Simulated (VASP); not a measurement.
# Rb2Ge (R-3m) in VASP: single point with PBE

Aim: the single point of Rb2Ge with PBE.

All numbers are computed with VASP 6.6.1; they aren't measurements. Logs are shortened: lines on timing, memory, paths and dates and some standing lists are left out, and cuts for length are marked.

## Step 1: The cell of the first run

The structure is trigonal, space group R-3m (No. 166). The conventional cell has a = 4.740 Å, b = 4.740 Å, c = 24.842 Å, α = 90.00°, β = 90.00°, γ = 120.00°. Rb (site symmetry 3m) has 3 Ge at 3.49 Å and 9 Rb at 4.74 to 4.81 Å within 4.9 Å. Within 4.8 Å of Ge (site symmetry -3m) lie 6 Rb at 3.49 Å and 6 Ge at 4.74 Å.

The cell was generated, and may not be a known phase.

## Step 2: Single point, PBE

Contents of INCAR:

```
SYSTEM = Rb2Ge
  PREC = Accurate
  ENCUT = 500
  EDIFF = 1E-6
  ISMEAR = 0
  SIGMA = 0.2
  LREAL = .FALSE.
  LASPH = .TRUE.
  NELM = 120
  ALGO = Normal
  ISIF = 2
  LWAVE = .FALSE.
  LCHARG = .TRUE.
  GGA = PE
  LELF = .TRUE.
  LVHAR = .TRUE.
  NBANDS = 23
  GGA_COMPAT = .FALSE.
```

Contents of KPOINTS:

```
regular mesh
0
G
  5 5 5
  0 0 0
```

Contents of POSCAR:

```
Rb2Ge
1.0
    2.3700721084      1.3683617717      8.2806774842
   -2.3700721084      1.3683617717      8.2806774842
    0.0000000000     -2.7367235376      8.2806774851
Rb Ge
2 1
Direct
    0.7536531748      0.7536531748      0.7536531748
    0.2463468252      0.2463468252      0.2463468252
    0.0000000000      0.0000000000      0.0000000000
```

Potentials or basis: VASP PAW PBE potentials, release 64 (Rb_sv, Ge_d).

The run is started by

```bash
cat potpaw_PBE.64/Rb_sv/POTCAR potpaw_PBE.64/Ge_d/POTCAR > POTCAR
mpirun -np 1 vasp_std > vasp.out
```

OUTCAR:

```text
SYSTEM = Rb2Ge
   PREC = Accurate
   ENCUT = 500
   EDIFF = 1E-6
   ISMEAR = 0
   LREAL = .FALSE.
   LASPH = .TRUE.
   NELM = 120
   ISIF = 2
   GGA = PE

 ion  position               nearest neighbor table
   1  0.754  0.754  0.754-   3 3.49   3 3.49   3 3.49   2 4.81   2 4.81   2 4.81   2 5.12   2 5.12
                             2 5.12
   2  0.246  0.246  0.246-   3 3.49   3 3.49   3 3.49   1 4.81   1 4.81   1 4.81   1 5.12   1 5.12
                             1 5.12
   3  0.000  0.000  0.000-   1 3.49   2 3.49   1 3.49   1 3.49   2 3.49   2 3.49

  LATTYP: Found a trigonal (rhomboedric) cell.
 ALAT       =     8.7211968981
 COS(alpha) =     0.8522930497

  Lattice vectors:

 A1 = (   2.3700721084,   1.3683617717,   8.2806774842)
 A2 = (  -2.3700721084,   1.3683617717,   8.2806774842)
 A3 = (   0.0000000000,  -2.7367235376,   8.2806774851)

Analysis of symmetry for initial positions (statically):
=====================================================================
 Subroutine PRICEL returns:
 Original cell was already a primitive cell.

 Routine SETGRP: Setting up the symmetry group for a
 trigonal (rhombohedral) supercell.

 Subroutine GETGRP returns: Found 12 space group operations
 (whereof 12 operations were pure point group operations)
 out of a pool of 12 trial point group operations.

The static configuration has the point symmetry D_3d.

Analysis of symmetry for dynamics (positions and initial velocities):
=====================================================================
 Subroutine PRICEL returns:
 Original cell was already a primitive cell.

 Routine SETGRP: Setting up the symmetry group for a
 trigonal (rhombohedral) supercell.

 Subroutine GETGRP returns: Found 12 space group operations
 (whereof 12 operations were pure point group operations)
 out of a pool of 12 trial point group operations.

The dynamic configuration has the point symmetry D_3d.

 Subroutine INISYM returns: Found 12 space group operations
 (whereof 12 operations are pure point group operations),
 and found     1 'primitive' translations

----------------------------------------------------------------------------------------

                                     Primitive cell

  volume of cell :     161.1312

  direct lattice vectors                    reciprocal lattice vectors
     2.370072108  1.368361772  8.280677484     0.210964045  0.121800148  0.040254355
    -2.370072108  1.368361772  8.280677484    -0.210964045  0.121800148  0.040254355
     0.000000000 -2.736723538  8.280677485     0.000000000 -0.243600297  0.040254355

  length of vectors
     8.721196898  8.721196898  8.721196898     0.246903863  0.246903863  0.246903863

  position of ions in fractional coordinates (direct lattice)
     0.753653175  0.753653175  0.753653175
     0.246346825  0.246346825  0.246346825
     0.000000000  0.000000000  0.000000000

  ion indices of the primitive-cell ions
   primitive index   ion index
                 1           1
                 2           2
                 3           3

----------------------------------------------------------------------------------------

 KPOINTS: regular mesh

Automatic generation of k-mesh.
 Grid dimensions read from file:
 generate k-points for:    5    5    5

 Generating k-lattice:

  Cartesian coordinates                     Fractional coordinates (reciprocal lattice)
     0.042192809  0.024360030  0.008050871     0.200000000 -0.000000000 -0.000000000
    -0.042192809  0.024360030  0.008050871    -0.000000000  0.200000000 -0.000000000
     0.000000000 -0.048720059  0.008050871    -0.000000000 -0.000000000  0.200000000

  Length of vectors
     0.049380773  0.049380773  0.049380773

  Shift w.r.t. Gamma in fractional coordinates (k-lattice)
     0.000000000  0.000000000  0.000000000

 Subroutine IBZKPT returns following result:
 ===========================================

 Found     19 irreducible k-points:

 Following reciprocal coordinates:
            Coordinates               Weight
  0.000000  0.000000  0.000000      1.000000
  0.200000  0.000000 -0.000000      6.000000
  0.400000  0.000000  0.000000      6.000000
  0.200000  0.200000 -0.000000      6.000000
  0.400000  0.200000  0.000000     12.000000
 -0.400000  0.200000 -0.000000     12.000000
[... 11 lines left out ...]
  0.400000  0.400000  0.400000      2.000000
 -0.400000  0.400000  0.400000      6.000000
   k-points           NKPTS =     19   k-points in BZ     NKDIM =     19   number of bands    NBANDS=     23
   number of dos      NEDOS =    301   number of ions     NIONS =      3
   total plane-waves  NPLWV = 262144
   dimension x,y,z NGX =    64 NGY =   64 NGZ =   64
   dimension x,y,z NGXF=   128 NGYF=  128 NGZF=  128
   ions per type =               2   1
   NGX,Y,Z   is equivalent  to a cutoff of  12.20, 12.20, 12.20 a.u.
   NGXF,Y,Z  is equivalent  to a cutoff of  24.40, 24.40, 24.40 a.u.
 SYSTEM =  Rb2Ge
   PREC   = accura    normal or accurate (medium, high low for compatibility)
   ISTART =      0    job   : 0-new  1-cont  2-samecut
   ICHARG =      2    charge: 1-file 2-atom 10-const
   ISPIN  =      1    spin polarized calculation?
   LNONCOLLINEAR =      F non collinear calculations
   LSORBIT =      F    spin-orbit coupling
   LASPH  =      T    aspherical Exc in radial PAW
   ENCUT  =  500.0 eV  36.75 Ry    6.06 a.u.  15.90 15.90 15.90*2*pi/ulx,y,z
   NELM   =    120;   NELMIN=  2; NELMDL= -5     # of ELM steps
   EDIFF  = 0.1E-05   stopping-criterion for ELM
   LREAL  =      F    real-space projection
   EDIFFG = 0.1E-04   stopping-criterion for IOM
   NSW    =      0    number of steps for IOM
   IBRION =     -1    ionic relax: 0-MD 1-quasi-New 2-CG
   NFREE  =      0    steps in history (QN), initial steepest desc. (CG)
   ISIF   =      2    stress and relaxation
   ISYM   =      2    0-nonsym 1-usesym 2-fastsym
   POTIM  = 0.5000    time-step for ionic-motion
   TEBEG  =    0.0;   TEEND  =   0.0 temperature during run
   PSTRESS=    0.0 pullay stress
   NELECT =      32.0000    total number of electrons
   NUPDOWN=      -1.0000    fix difference up-down
   EMIN   =  10.00;   EMAX   =-10.00  energy-range for DOS
   EFERMI =   0.00;   METHOD = LEGACY
   ISMEAR =     0;   SIGMA  =   0.20  broadening in eV -4-tet -1-fermi 0-gaus
   EFERMI_NEDOS =   21; number of points for ismear=-14 and -15
   IALGO  =     38    algorithm
   IMIX   =      4    mixing-type and parameters
     AMIX     =   0.40;   BMIX     =  1.00
     AMIX_MAG =   1.60;   BMIX_MAG =  1.00
  volume/ion in A,a.u.               =      53.71       362.46
  Fermi-wavevector in a.u.,A,eV,Ry     =   0.955135  1.804944 12.412373  0.912284
  Thomas-Fermi vector in A             =   2.083946
   LORBIT       =      0    0 simple, 1 ext, 2 COOP (PROOUT), +10 PAW based schemes
   GGA     = PE    functional components
   LHFCALC =     F    Hartree Fock is set to
   AEXX    =    0.0000 exact exchange contribution
   IVDW    =     0    specifies the selected vdW correction
   LEPSILON=     F    determine dielectric tensor
   LRPA    =     F    only Hartree local field effects (RPA)
 non-spin polarized calculation
 Gauss-broadening in eV      SIGMA  =   0.20
  energy-cutoff  :      500.00
  volume of cell :      161.13
 maximum number of plane-waves:      4122
   NGX = 31   NGY = 31   NGZ = 31

 number of electron      32.0000008 magnetization

 Free energy of the ion-electron system (eV)
  ---------------------------------------------------
  ext. energy  EPLUGINS =         0.00000000
  ---------------------------------------------------
  free energy    TOTEN  =        -5.28813642 eV

  energy without entropy =       -5.20945097  energy(sigma->0) =       -5.24879370

 E-fermi :   0.5552     XC(G=0):  -6.6708

 val. band max:        0.5335304720   @ k =  -0.4000   0.2000  -0.0000
 cond. band min:       0.7977192449   @ k =  -0.4000   0.4000   0.2000
 fundamental gap:      0.2641887729
 Fermi energy:         0.5551638394

 k-point     1 :       0.0000    0.0000    0.0000
  band No.  band energies     occupation
      1     -27.2417      2.00000
      2     -27.2354      2.00000
      3     -23.6919      2.00000
      4     -23.6919      2.00000
      5     -23.5968      2.00000
      6     -23.5968      2.00000
[... 15 lines left out ...]
     22       4.9468      0.00000
     23       4.9468      0.00000

 k-point     2 :       0.2000    0.0000   -0.0000
  band No.  band energies     occupation
      1     -27.2387      2.00000
      2     -27.2337      2.00000
      3     -23.6918      2.00000
      4     -23.6917      2.00000
      5     -23.5969      2.00000
      6     -23.5968      2.00000
[... 15 lines left out ...]
     22       5.1131      0.00000
     23       5.2934      0.00000

 k-point     3 :       0.4000    0.0000    0.0000
  band No.  band energies     occupation
      1     -27.2335      2.00000
      2     -27.2314      2.00000
      3     -23.6918      2.00000
      4     -23.6913      2.00000
      5     -23.5969      2.00000
      6     -23.5968      2.00000
[... 15 lines left out ...]
     22       5.1319      0.00000
     23       5.2301      0.00000

 k-point     4 :       0.2000    0.2000   -0.0000
  band No.  band energies     occupation
      1     -27.2386      2.00000
      2     -27.2338      2.00000
      3     -23.6918      2.00000
      4     -23.6917      2.00000
      5     -23.5969      2.00000
      6     -23.5968      2.00000
[... 15 lines left out ...]
     22       5.1163      0.00000
     23       5.1198      0.00000

 k-point     5 :       0.4000    0.2000    0.0000
  band No.  band energies     occupation
      1     -27.2346      2.00000
      2     -27.2318      2.00000
      3     -23.6917      2.00000
      4     -23.6914      2.00000
      5     -23.5969      2.00000
      6     -23.5968      2.00000
[... 304 lines left out ...]
 k-point    17 :      -0.4000   -0.4000    0.2000
  band No.  band energies     occupation
      1     -27.2332      2.00000
      2     -27.2317      2.00000
      3     -23.6918      2.00000
      4     -23.6913      2.00000
      5     -23.5969      2.00000
      6     -23.5968      2.00000
[... 15 lines left out ...]
     22       5.3780      0.00000
     23       5.4538      0.00000

 k-point    18 :       0.4000    0.4000    0.4000
  band No.  band energies     occupation
      1     -27.2400      2.00000
      2     -27.2371      2.00000
      3     -23.6919      2.00000
      4     -23.6919      2.00000
      5     -23.5968      2.00000
      6     -23.5968      2.00000
[... 15 lines left out ...]
     22       4.9381      0.00000
     23       5.3319      0.00000

 k-point    19 :      -0.4000    0.4000    0.4000
  band No.  band energies     occupation
      1     -27.2372      2.00000
      2     -27.2352      2.00000
      3     -23.6919      2.00000
      4     -23.6917      2.00000
      5     -23.5969      2.00000
      6     -23.5968      2.00000
[... 15 lines left out ...]
     22       5.2413      0.00000
     23       5.7492      0.00000

------------------------ aborting loop because EDIFF is reached ----------------------------------------

  FORCE on cell =-STRESS in cart. coord.  units (eV):
  Direction    XX          YY          ZZ          XY          YZ          ZX
  --------------------------------------------------------------------------------------
  -------------------------------------------------------------------------------------
  Total        0.4669016      0.4669016      0.4404396      0.0000000      0.0000000      0.0000000
  in kB        4.6425468      4.6425468      4.3794273      0.0000000      0.0000000      0.0000000
  external PRESSURE =       4.5548403 kB  Pullay stress =       0.0000000 kB

 VOLUME and BASIS-vectors are now :
 -----------------------------------------------------------------------------
  energy-cutoff  :      500.00
  volume of cell :      161.13
      direct lattice vectors                 reciprocal lattice vectors
     2.370072108  1.368361772  8.280677484     0.210964045  0.121800148  0.040254355
    -2.370072108  1.368361772  8.280677484    -0.210964045  0.121800148  0.040254355
     0.000000000 -2.736723538  8.280677485     0.000000000 -0.243600297  0.040254355

 POSITION                                       TOTAL-FORCE (eV/Angst)
 -----------------------------------------------------------------------------------
      0.00000      0.00000     18.72228         0.000000      0.000000      0.023193
      0.00000      0.00000      6.11976         0.000000     -0.000000     -0.023193
      0.00000      0.00000      0.00000        -0.000000      0.000000     -0.000000
 -----------------------------------------------------------------------------------
    total drift:                                0.000000      0.000000     -0.000000

  FREE ENERGIE OF THE ION-ELECTRON SYSTEM (eV)
  ---------------------------------------------------
  free  energy   TOTEN  =        -5.2881364168 eV

  energy  without entropy=       -5.2094509744  energy(sigma->0) =       -5.24879370
```

Wall time 4 min (1 thread of Intel Xeon 8481C, shared host); peak memory 0.57 GiB.

What came out:

| Property | Result |
| --- | --- |
| Free energy | -5.2881 eV |
| Pressure | 0.5 GPa |
| Largest force | 0.023 eV/Å |
| Band gap on the k mesh | zero (bands 16 and 17 overlap by 0.82 eV) |

Forces in eV/Å, atoms in the order of the input:
```
Rb   0.000  0.000  0.023
Rb   0.000  0.000 -0.023
Ge   0.000  0.000  0.000
```

Levels at points of the mesh, in eV from the Fermi level:
| k point | band 12 | band 13 | band 14 | band 15 | band 16 | band 17 | band 18 | band 19 | band 20 | band 21 |
| --- | --- | --- | --- | --- | --- | --- | --- | --- | --- | --- |
| (0.00, 0.00, 0.00) | -11.84 | -11.84 | -7.37 | -0.99 | -0.53 | 0.90 | 0.90 | 3.77 | 3.82 | 4.04 |

The gap in the log of VASP goes by the Fermi energy; the results here count the filled bands.